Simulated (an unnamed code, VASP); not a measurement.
Two plane-wave programs on CdI2

POSCAR

```
CdI2
1.0
    4.2470087538      0.0000000000      0.0000000000
   -2.1235043769      3.6780174709      0.0000000000
    0.0000000000      0.0000000000      6.8950250881
Cd I
1 2
Direct
    0.0000000000      0.0000000000      0.0000000000
    0.3333333333      0.6666666667      0.2493934742
    0.6666666667      0.3333333333      0.7506065258
```

File INCAR.step1:

```
SYSTEM = CdI2
ALGO = Normal ; EDIFF = 1E-5
ENCUT = 400 ; GGA = PE
GGA_COMPAT = .FALSE. ; ISIF = 2
ISMEAR = 0 ; LASPH = .TRUE.
LREAL = .FALSE. ; LWAVE = .TRUE.
NBANDS = 20 ; NELM = 120
PREC = Accurate ; SIGMA = 0.01
```

The input INCAR.step2:

```
SYSTEM = CdI2
AEXX = 0.4 ; ALGO = Normal
EDIFF = 1E-6 ; ENCUT = 400
GGA = PE ; GGA_COMPAT = .FALSE.
HFSCREEN = 0.5 ; ISIF = 2
ISMEAR = 0 ; ISTART = 1
LASPH = .TRUE. ; LCHARG = .TRUE.
LELF = .TRUE. ; LHFCALC = .TRUE.
LREAL = .FALSE. ; LVHAR = .TRUE.
LWAVE = .FALSE. ; NBANDS = 20
NELM = 120 ; PREC = Accurate
PRECFOCK = Normal ; SIGMA = 0.01
```

KPOINTS

```
k-points
0
G
  6 6 2
  0 0 0
```

Input for the unnamed code:

```yaml
crystal:
  lattice:
    - [4.2470087538, 0.0, 0.0]
    - [-2.1235043769, 3.6780174709, 0.0]
    - [0.0, 0.0, 6.8950250881]
  atoms:
    - { symbol: Cd, position: [0.0, 0.0, 0.0] }
    - { symbol: I, position: [0.3333333333, 0.6666666667, 0.2493934742] }
    - { symbol: I, position: [0.6666666667, 0.3333333333, 0.7506065258] }
kpoints:
  mp_grid: { grid: [6, 6, 2] }
hamiltonian:
  xc: { exchange: pbe, correlation: pbe, exx: { coeff: 0.4, omega: 0.5 } }
scf:
  occupations: { method: fixed }
  n_extra_bands: 4
output:
  forces: true
  stress: true
  eigenvalues: true
```

Alike in both runs: task single point; functional PBE-based screened hybrid with a share of 0.4 of exact exchange and HFSCREEN = 0.5; k mesh 6 × 6 × 2; no spin polarisation.

|  | VASP | unnamed code |
| --- | --- | --- |
| version | VASP 6.6.1 | unnamed code |
| potentials or method | VASP PAW PBE potentials, release 64 (Cd, I) | plane waves |
| plane-wave cutoff (eV) | 400 | 420 |
| occupations | gaussian, width 0.01 eV | fixed |
| valence electrons in the cell | 26 | 54 |

|  | VASP | unnamed code | unnamed code less VASP |
| --- | --- | --- | --- |
| gap on the k mesh at the Fermi level (eV) | 3.16 | 3.17 | +0.001 |
| pressure (GPa) | 0.7 | 0.9 | +0.17 |
| traceless stress, the component that is largest in VASP (GPa) | -0.12 | -0.12 | +0.009 |
| rms of the force components (eV/Å) | 0.022 | 0.029 | +0.0073 |

VASP's potentials were made for PBE, not for PBE-based screened hybrid. Atom by atom the forces differ by 0.007 eV/Å (rms over components). VASP's potentials hold 26 valence electrons a cell and the unnamed code's 54, so a difference there can come from the potentials and not from the codes. The unnamed code's warnings: stress exchange threshold loose, stress scf threshold loose.

The k mesh is coarse, so the values compare programs but aren't converged. Neither program's run includes spin-orbit coupling.

How long it took:

- unnamed code: 66 s of wall time on 4 threads (processor not recorded), started by `dft run input.yaml --threads 4 --pin off --max-ram 3686MiB --backend cpu --events-out ev --progress --plain --runs-dir out`.

Each time is that of a single run on a host shared with other jobs, which can slow it. A run may also have computed things that aren't shown. The unnamed code was a development build. These times show the scale of the cost.
